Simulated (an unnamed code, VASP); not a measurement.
**AlRh in VASP and in the unnamed code**

INCAR

```
PREC     = Accurate       # precision mode
ENCUT    = 500            # plane-wave cutoff, eV
EDIFF    = 1E-6           # SCF threshold, eV
ISMEAR   = 1              # smearing method
SIGMA    = 0.1            # smearing width, eV
LREAL    = F              # projectors in reciprocal space
LASPH    = T              # aspherical terms in the spheres
NELM     = 120            # most SCF steps
ALGO     = Normal         # electronic algorithm
ISIF     = 2              # what is computed and relaxed
LWAVE    = F              # write WAVECAR
LCHARG   = T              # write CHGCAR
LELF     = T              # ELF
LVHAR    = T            
NBANDS   = 16             # bands
GGA_COMPAT= F
```

Contents of KPOINTS:

```
regular mesh
0
Gamma
  7 7 7
```

File POSCAR:

```
AlRh
1.0
    2.9773200000      0.0000000000      0.0000000000
    0.0000000000      2.9773200000      0.0000000000
    0.0000000000      0.0000000000      2.9773200000
Al Rh
1 1
Direct
    0.0281400000      0.0348000000      0.9952074506
    0.5135800000      0.4083200000      0.4864700000
```

Input for the unnamed code:

```yaml
crystal:
  lattice:
    - [2.97732, 0.0, 0.0]
    - [0.0, 2.97732, 0.0]
    - [0.0, 0.0, 2.97732]
  atoms:
    - { symbol: Al, position: [0.02814, 0.0348, 0.9952074505931509] }
    - { symbol: Rh, position: [0.51358, 0.40832, 0.48647] }
basis:
  ecutwfc: 540.0
  xc_grid: 2
kpoints:
  mp_grid:
    grid: [7, 7, 7]
hamiltonian:
  xc: lda
scf:
  convergence:
    dr2_threshold: 1.0e-09
  occupations:
    method: methfessel_paxton
    width: 0.1
output:
  forces: true
  stress: true
```

Alike in both runs: task single point; functional LDA; k mesh 7 × 7 × 7; occupations methfessel-paxton of order 1, width 0.1 eV; no spin polarisation.

```csv
,VASP,unnamed code
version,VASP 6.6.1,unnamed code
potentials or method,"VASP PAW LDA potentials, release 64 (Al, Rh_pv), cutoff 500 eV","plane waves, PAW"
valence electrons in the cell,18,20
```

|  | VASP | unnamed code | unnamed code less VASP |
| --- | --- | --- | --- |
| pressure (GPa) | 4.8 | 4.1 | -0.75 |
| traceless stress, the component that is largest in VASP (GPa) | -4.44 | -4.26 | +0.176 |
| rms of the force components (eV/Å) | 1.370 | 1.343 | -0.0265 |

LDA's correlation is that of Perdew and Zunger in VASP and of Perdew and Wang (1992) in the unnamed code. Atom by atom the forces differ by 0.026 eV/Å (rms over components). VASP's potentials hold 18 valence electrons a cell and the unnamed code's 20, so a difference there can come from the potentials and not from the codes. The unnamed code's warnings: stress scf threshold loose.
